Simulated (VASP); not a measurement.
# Rb2Se3I (P6/mmm) in VASP: single point with PBE

Aim: the single point of Rb2Se3I with PBE.

Program: VASP 6.6.1. These are calculated values, not measurements. Logs are shortened: lines on timing, memory, paths and dates and some standing lists are left out, and cuts for length are marked.

**1. The cell of the first run**

It takes space group P6/mmm (No. 191, hexagonal). Conventional cell: a = 5.516 Å, b = 5.516 Å, c = 11.713 Å, α = 90.00°, β = 90.00°, γ = 120.00°. Rb (site symmetry 6mm) has 1 I at 3.42 Å and 6 Se at 3.68 Å within 4.5 Å. Se (site symmetry mmm) has 4 Se at 2.76 Å and 4 Rb at 3.68 Å within 3.7 Å. Within 4.5 Å of I (site symmetry 6/mmm) lie 2 Rb at 3.42 Å.

The cell was generated, and may not be a known phase.

**2. Single point, PBE**

The input, INCAR:

```
SYSTEM = Rb2Se3I
PREC     = Accurate       ! precision mode
ENCUT    = 500            ! plane-wave cutoff, eV
EDIFF    = 1E-6           ! SCF threshold, eV
ISMEAR   = 0              ! smearing method
SIGMA    = 0.1            ! smearing width, eV
LREAL    = .False.        ! projectors in reciprocal space
LASPH    = .True.         ! aspherical terms in the spheres
NELM     = 120            ! most SCF steps
ALGO     = Normal         ! electronic algorithm
ISIF     = 2              ! what is computed and relaxed
LWAVE    = .False.        ! write WAVECAR
LCHARG   = .True.         ! write CHGCAR
GGA      = PE             ! functional
LELF     = .True.         ! ELF
LVHAR    = .True.       
NBANDS   = 30             ! bands
GGA_COMPAT= .False.
```

The input, KPOINTS:

```
regular mesh
0
Gamma
  6 6 2
  0 0 0
```

The input, POSCAR:

```
Rb2Se3I
1.0
    5.5155819367      0.0000000000      0.0000000000
   -2.7577909684      4.7766340738      0.0000000000
    0.0000000000      0.0000000000     11.7126105902
Rb Se I
2 3 1
Direct
    0.0000000000      0.0000000000      0.2921882315
    0.0000000000      0.0000000000      0.7078117685
    0.5000000000      0.0000000000      0.5000000000
    0.0000000000      0.5000000000      0.5000000000
    0.5000000000      0.5000000000      0.5000000000
    0.0000000000      0.0000000000      0.0000000000
```

Potentials or basis: VASP PAW PBE potentials, release 64 (Rb_sv, Se, I).

On the command line:

```console
$ cat potpaw_PBE.64/Rb_sv/POTCAR potpaw_PBE.64/Se/POTCAR potpaw_PBE.64/I/POTCAR > POTCAR
$ mpirun -np 1 vasp_std > vasp.out
```

OUTCAR:

```text
SYSTEM = Rb2Se3I
   PREC = Accurate
   ENCUT = 500
   EDIFF = 1E-6
   ISMEAR = 0
   LREAL = .False.
   LASPH = .True.
   NELM = 120
   ISIF = 2
   GGA = PE

 ion  position               nearest neighbor table
   1  0.000  0.000  0.292-   6 3.42   5 3.68   5 3.68   4 3.68   4 3.68   3 3.68   3 3.68   2 4.87

   2  0.000  0.000  0.708-   6 3.42   5 3.68   5 3.68   4 3.68   4 3.68   3 3.68   3 3.68   1 4.87

   3  0.500  0.000  0.500-   4 2.76   4 2.76   5 2.76   5 2.76   1 3.68   1 3.68   2 3.68   2 3.68

   4  0.000  0.500  0.500-   3 2.76   3 2.76   5 2.76   5 2.76   1 3.68   2 3.68   1 3.68   2 3.68

   5  0.500  0.500  0.500-   3 2.76   3 2.76   4 2.76   4 2.76   1 3.68   2 3.68   1 3.68   2 3.68

   6  0.000  0.000  0.000-   1 3.42   2 3.42

  LATTYP: Found a hexagonal cell.
 ALAT       =     5.5155819367
 C/A-ratio  =     2.1235493779

  Lattice vectors:

 A1 = (   5.5155819367,   0.0000000000,   0.0000000000)
 A2 = (  -2.7577909684,   4.7766340738,   0.0000000000)
 A3 = (   0.0000000000,   0.0000000000,  11.7126105902)

Analysis of symmetry for initial positions (statically):
=====================================================================
 Subroutine PRICEL returns:
 Original cell was already a primitive cell.

 Routine SETGRP: Setting up the symmetry group for a
 hexagonal supercell.

 Subroutine GETGRP returns: Found 24 space group operations
 (whereof 24 operations were pure point group operations)
 out of a pool of 24 trial point group operations.

The static configuration has the point symmetry D_6h.

Analysis of symmetry for dynamics (positions and initial velocities):
=====================================================================
 Subroutine PRICEL returns:
 Original cell was already a primitive cell.

 Routine SETGRP: Setting up the symmetry group for a
 hexagonal supercell.

 Subroutine GETGRP returns: Found 24 space group operations
 (whereof 24 operations were pure point group operations)
 out of a pool of 24 trial point group operations.

The dynamic configuration has the point symmetry D_6h.

 Subroutine INISYM returns: Found 24 space group operations
 (whereof 24 operations are pure point group operations),
 and found     1 'primitive' translations

----------------------------------------------------------------------------------------

                                     Primitive cell

  volume of cell :     308.5795

  direct lattice vectors                    reciprocal lattice vectors
     5.515581937  0.000000000  0.000000000     0.181304532  0.104676220  0.000000000
    -2.757790968  4.776634074  0.000000000     0.000000000  0.209352440  0.000000000
     0.000000000  0.000000000 11.712610590     0.000000000  0.000000000  0.085378063

  length of vectors
     5.515581937  5.515581937 11.712610590     0.209352440  0.209352440  0.085378063

  position of ions in fractional coordinates (direct lattice)
     0.000000000  0.000000000  0.292188231
     0.000000000  0.000000000  0.707811769
     0.500000000  0.000000000  0.500000000
     1.000000000  0.500000000  0.500000000
     0.500000000  0.500000000  0.500000000
     0.000000000  0.000000000  0.000000000

  ion indices of the primitive-cell ions
   primitive index   ion index
                 1           1
                 2           2
                 3           3
                 4           4
                 5           5
                 6           6

----------------------------------------------------------------------------------------

 KPOINTS: regular mesh

Automatic generation of k-mesh.
 Grid dimensions read from file:
 generate k-points for:    6    6    2

 Generating k-lattice:

  Cartesian coordinates                     Fractional coordinates (reciprocal lattice)
     0.030217422  0.017446037  0.000000000     0.166666667  0.000000000  0.000000000
     0.000000000  0.034892073  0.000000000     0.000000000  0.166666667  0.000000000
     0.000000000  0.000000000  0.042689031     0.000000000  0.000000000  0.500000000

  Length of vectors
     0.034892073  0.034892073  0.042689031

  Shift w.r.t. Gamma in fractional coordinates (k-lattice)
     0.000000000  0.000000000  0.000000000

 Subroutine IBZKPT returns following result:
 ===========================================

 Found     14 irreducible k-points:

 Following reciprocal coordinates:
            Coordinates               Weight
  0.000000  0.000000  0.000000      1.000000
  0.166667  0.000000  0.000000      6.000000
  0.333333  0.000000  0.000000      6.000000
  0.500000  0.000000  0.000000      3.000000
  0.166667  0.166667  0.000000      6.000000
  0.333333  0.166667  0.000000     12.000000
  0.333333  0.333333  0.000000      2.000000
  0.000000  0.000000  0.500000      1.000000
  0.166667  0.000000  0.500000      6.000000
  0.333333  0.000000  0.500000      6.000000
  0.500000  0.000000  0.500000      3.000000
  0.166667  0.166667  0.500000      6.000000
  0.333333  0.166667  0.500000     12.000000
  0.333333  0.333333  0.500000      2.000000
   k-points           NKPTS =     14   k-points in BZ     NKDIM =     14   number of bands    NBANDS=     30
   number of dos      NEDOS =    301   number of ions     NIONS =      6
   total plane-waves  NPLWV = 144000
   dimension x,y,z NGX =    40 NGY =   40 NGZ =   90
   dimension x,y,z NGXF=    80 NGYF=   80 NGZF=  180
   ions per type =               2   3   1
   NGX,Y,Z   is equivalent  to a cutoff of  12.06, 12.06, 12.77 a.u.
   NGXF,Y,Z  is equivalent  to a cutoff of  24.11, 24.11, 25.55 a.u.
 SYSTEM =  Rb2Se3I
   PREC   = accura    normal or accurate (medium, high low for compatibility)
   ISTART =      0    job   : 0-new  1-cont  2-samecut
   ICHARG =      2    charge: 1-file 2-atom 10-const
   ISPIN  =      1    spin polarized calculation?
   LNONCOLLINEAR =      F non collinear calculations
   LSORBIT =      F    spin-orbit coupling
   LASPH  =      T    aspherical Exc in radial PAW
   ENCUT  =  500.0 eV  36.75 Ry    6.06 a.u.  10.06 10.06 21.35*2*pi/ulx,y,z
   NELM   =    120;   NELMIN=  2; NELMDL= -5     # of ELM steps
   EDIFF  = 0.1E-05   stopping-criterion for ELM
   LREAL  =      F    real-space projection
   EDIFFG = 0.1E-04   stopping-criterion for IOM
   NSW    =      0    number of steps for IOM
   IBRION =     -1    ionic relax: 0-MD 1-quasi-New 2-CG
   NFREE  =      0    steps in history (QN), initial steepest desc. (CG)
   ISIF   =      2    stress and relaxation
   ISYM   =      2    0-nonsym 1-usesym 2-fastsym
   POTIM  = 0.5000    time-step for ionic-motion
   TEBEG  =    0.0;   TEEND  =   0.0 temperature during run
   PSTRESS=    0.0 pullay stress
   NELECT =      43.0000    total number of electrons
   NUPDOWN=      -1.0000    fix difference up-down
   EMIN   =  10.00;   EMAX   =-10.00  energy-range for DOS
   EFERMI =   0.00;   METHOD = LEGACY
   ISMEAR =     0;   SIGMA  =   0.10  broadening in eV -4-tet -1-fermi 0-gaus
   EFERMI_NEDOS =   21; number of points for ismear=-14 and -15
   IALGO  =     38    algorithm
   IMIX   =      4    mixing-type and parameters
     AMIX     =   0.40;   BMIX     =  1.00
     AMIX_MAG =   1.60;   BMIX_MAG =  1.00
  volume/ion in A,a.u.               =      51.43       347.07
  Fermi-wavevector in a.u.,A,eV,Ry     =   0.848741  1.603888  9.801116  0.720362
  Thomas-Fermi vector in A             =   1.964453
   LORBIT       =      0    0 simple, 1 ext, 2 COOP (PROOUT), +10 PAW based schemes
   GGA     = PE    functional components
   LHFCALC =     F    Hartree Fock is set to
   AEXX    =    0.0000 exact exchange contribution
   IVDW    =     0    specifies the selected vdW correction
   LEPSILON=     F    determine dielectric tensor
   LRPA    =     F    only Hartree local field effects (RPA)
 non-spin polarized calculation
 Gauss-broadening in eV      SIGMA  =   0.10
  energy-cutoff  :      500.00
  volume of cell :      308.58
 maximum number of plane-waves:      7872
   NGX = 21   NGY = 21   NGZ = 43

 number of electron      43.0000001 magnetization

 Free energy of the ion-electron system (eV)
  ---------------------------------------------------
  ext. energy  EPLUGINS =         0.00000000
  ---------------------------------------------------
  free energy    TOTEN  =       -17.70953522 eV

  energy without entropy =      -17.68565929  energy(sigma->0) =      -17.69759726

 E-fermi :  -0.5523     XC(G=0):  -6.2172

 val. band max:       -0.5949247348   @ k =   0.0000   0.0000   0.0000
 cond. band min:      -0.5258949310   @ k =   0.3333   0.3333   0.5000
 fundamental gap:      0.0690298038
 Fermi energy:        -0.5522965732

 k-point     1 :       0.0000    0.0000    0.0000
  band No.  band energies     occupation
      1     -27.2371      2.00000
      2     -27.2354      2.00000
      3     -15.4465      2.00000
      4     -11.9398      2.00000
      5     -11.9398      2.00000
      6     -11.4982      2.00000
[... 22 lines left out ...]
     29       4.8674      0.00000
     30       5.2546      0.00000

 k-point     2 :       0.1667    0.0000    0.0000
  band No.  band energies     occupation
      1     -27.2369      2.00000
      2     -27.2353      2.00000
      3     -15.3196      2.00000
      4     -12.3725      2.00000
      5     -12.0006      2.00000
      6     -11.5034      2.00000
[... 22 lines left out ...]
     29       5.0045      0.00000
     30       5.0638      0.00000

 k-point     3 :       0.3333    0.0000    0.0000
  band No.  band energies     occupation
      1     -27.2364      2.00000
      2     -27.2349      2.00000
      3     -14.9666      2.00000
      4     -13.1876      2.00000
      5     -12.1056      2.00000
      6     -11.5082      2.00000
[... 22 lines left out ...]
     29       4.8404      0.00000
     30       5.4286      0.00000

 k-point     4 :       0.5000    0.0000    0.0000
  band No.  band energies     occupation
      1     -27.2362      2.00000
      2     -27.2347      2.00000
      3     -14.6446      2.00000
      4     -13.6989      2.00000
      5     -12.1523      2.00000
      6     -11.5098      2.00000
[... 22 lines left out ...]
     29       4.8016      0.00000
     30       5.2626      0.00000

 k-point     5 :       0.1667    0.1667    0.0000
  band No.  band energies     occupation
      1     -27.2366      2.00000
      2     -27.2350      2.00000
      3     -15.0754      2.00000
      4     -12.9622      2.00000
      5     -12.1069      2.00000
      6     -11.4886      2.00000
[... 22 lines left out ...]
     29       4.8194      0.00000
     30       5.4241      0.00000
[... 196 lines left out ...]
     29       4.8121      0.00000
     30       5.0448      0.00000

 k-point    12 :       0.1667    0.1667    0.5000
  band No.  band energies     occupation
      1     -27.2365      2.00000
      2     -27.2350      2.00000
      3     -15.0754      2.00000
      4     -12.9622      2.00000
      5     -12.1043      2.00000
      6     -11.5057      2.00000
[... 22 lines left out ...]
     29       4.8729      0.00000
     30       5.4765      0.00000

 k-point    13 :       0.3333    0.1667    0.5000
  band No.  band energies     occupation
      1     -27.2362      2.00000
      2     -27.2347      2.00000
      3     -14.6554      2.00000
      4     -13.6624      2.00000
      5     -12.2036      2.00000
      6     -11.5004      2.00000
[... 22 lines left out ...]
     29       4.8998      0.00000
     30       5.1180      0.00000

 k-point    14 :       0.3333    0.3333    0.5000
  band No.  band energies     occupation
      1     -27.2361      2.00000
      2     -27.2346      2.00000
      3     -14.1912      2.00000
      4     -14.1912      2.00000
      5     -12.2734      2.00000
      6     -11.4986      2.00000
[... 22 lines left out ...]
     29       4.8465      0.00000
     30       5.2005      0.00000

------------------------ aborting loop because EDIFF is reached ----------------------------------------

  FORCE on cell =-STRESS in cart. coord.  units (eV):
  Direction    XX          YY          ZZ          XY          YZ          ZX
  --------------------------------------------------------------------------------------
  -------------------------------------------------------------------------------------
  Total       -0.3218773     -0.3218773     -0.1099903      0.0000000     -0.0000000      0.0000000
  in kB       -1.6712210     -1.6712210     -0.5710812      0.0000000     -0.0000000      0.0000000
  external PRESSURE =      -1.3045078 kB  Pullay stress =       0.0000000 kB

 VOLUME and BASIS-vectors are now :
 -----------------------------------------------------------------------------
  energy-cutoff  :      500.00
  volume of cell :      308.58
      direct lattice vectors                 reciprocal lattice vectors
     5.515581937  0.000000000  0.000000000     0.181304532  0.104676220  0.000000000
    -2.757790968  4.776634074  0.000000000     0.000000000  0.209352440  0.000000000
     0.000000000  0.000000000 11.712610590     0.000000000  0.000000000  0.085378063

 POSITION                                       TOTAL-FORCE (eV/Angst)
 -----------------------------------------------------------------------------------
      0.00000      0.00000      3.42229        -0.000000      0.000000     -0.179500
      0.00000      0.00000      8.29032         0.000000     -0.000000      0.179500
      2.75779      0.00000      5.85631        -0.000000     -0.000000      0.000000
     -1.37890      2.38832      5.85631        -0.000000     -0.000000      0.000000
      1.37890      2.38832      5.85631        -0.000000     -0.000000      0.000000
      0.00000      0.00000      0.00000        -0.000000     -0.000000      0.000000
 -----------------------------------------------------------------------------------
    total drift:                                0.000000      0.000000     -0.000000

  FREE ENERGIE OF THE ION-ELECTRON SYSTEM (eV)
  ---------------------------------------------------
  free  energy   TOTEN  =       -17.7095352219 eV

  energy  without entropy=      -17.6856592936  energy(sigma->0) =      -17.69759726
```

Run time: 2.3 min. Hardware: 1 thread of Intel Xeon (Emerald Rapids), shared host; peak memory 0.44 GiB.

What came out:

| Item | Value |
| --- | --- |
| Free energy | -17.7095 eV |
| Pressure | -0.1 GPa |
| Largest force | 0.179 eV/Å |
| Band gap on the k mesh | zero (an odd number of electrons rules out a gap without spin polarisation) |

Forces in eV/Å, atoms in the order of the input:
```
Rb   0.000  0.000 -0.179
Rb   0.000  0.000  0.179
Se   0.000  0.000  0.000
Se   0.000  0.000  0.000
Se   0.000  0.000  0.000
I    0.000  0.000  0.000
```

Caveat: spin-orbit coupling is left out, which moves the levels of the heavy elements; an odd number of electrons without spin polarisation forces a metal; a magnetic or distorted state may lie lower.

The gap in the log of VASP goes by the Fermi energy; the results here count the filled bands.